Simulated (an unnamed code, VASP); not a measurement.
One calculation of Te, two programs

Contents of POSCAR:

```
Te
1.0
    2.2367272124      1.2913750582      1.6402250928
   -2.2367272124      1.2913750582      1.6402250928
    0.0000000000     -2.5827501164      1.6402250928
Te
1
Direct
    0.5000000000      0.5000000000      0.5000000000
```

Contents of INCAR.step1:

```
PREC     = Accurate       # precision mode
ENCUT    = 520            # plane-wave cutoff, eV
ISMEAR   = 0              # smearing method
SIGMA    = 0.15           # smearing width, eV
LREAL    = False          # projectors in reciprocal space
LASPH    = True           # aspherical terms in the spheres
NELM     = 100            # most SCF steps
NBANDS   = 9              # bands
GGA      = PE             # functional
ALGO     = Normal         # electronic algorithm
EDIFF    = 1E-4           # SCF threshold, eV
LWAVE    = True           # write WAVECAR
LCHARG   = False          # write CHGCAR
```

File INCAR.step2:

```
PREC     = Accurate       # precision mode
ENCUT    = 520            # plane-wave cutoff, eV
EDIFF    = 1E-6           # SCF threshold, eV
ISMEAR   = 0              # smearing method
SIGMA    = 0.15           # smearing width, eV
LREAL    = False          # projectors in reciprocal space
LASPH    = True           # aspherical terms in the spheres
NELM     = 100            # most SCF steps
ALGO     = Normal         # electronic algorithm
ISIF     = 2              # what is computed and relaxed
LWAVE    = False          # write WAVECAR
LCHARG   = False          # write CHGCAR
METAGGA  = R2SCAN         # meta-GGA
LMIXTAU  = True         
NBANDS   = 9              # bands
ISTART   = 1
```

Contents of KPOINTS:

```
Automatic mesh
0
Gamma
  15 15 15
```

Input for the unnamed code:

```yaml
crystal:
  lattice:
    - [2.2367272124, 1.2913750582, 1.6402250928]
    - [-2.2367272124, 1.2913750582, 1.6402250928]
    - [0.0, -2.5827501164, 1.6402250928]
  atoms:
    - { symbol: Te, position: [0.5, 0.5, 0.5] }
basis:
  ecutwfc: 500
kpoints:
  mp_grid: { grid: [15, 15, 15] }
hamiltonian:
  xc: r2scan
scf:
  occupations: { method: gaussian, width: 0.15 }
output:
  forces: true
  stress: true
  eigenvalues: true
```

Change from the starting cell: strain -0.030 along x and y, -0.030 along z, atoms carried along.

Alike in both runs: task single point; functional r2SCAN; k mesh 15 × 15 × 15; occupations gaussian, width 0.15 eV; no spin polarisation.

|  | VASP | unnamed code |
| --- | --- | --- |
| version | VASP 6.6.1 | unnamed code |
| potentials or method | VASP PAW PBE potentials, release 64 (Te) | scalar-relativistic, plane waves, PAW |
| plane-wave cutoff (eV) | 520 | 500 |
| valence electrons in the cell | 6 | 16 |

|  | VASP | unnamed code | unnamed code less VASP |
| --- | --- | --- | --- |
| gap on the k mesh at the Fermi level (eV) | none | none | - |
| pressure (GPa) | 8.9 | 8.9 | -0.01 |
| traceless stress, the component that is largest in VASP (GPa) | -0.85 | -0.84 | +0.006 |

VASP's potentials were made for PBE, not for r2SCAN. A gap of «none» marks a metal or a gap that the smearing closes. The functional is the same, so the differences come from potentials, cutoffs and numerics. VASP's potentials hold 6 valence electrons a cell and the unnamed code's 16, so a difference there can come from the potentials and not from the codes.

Spin-orbit coupling is off throughout.
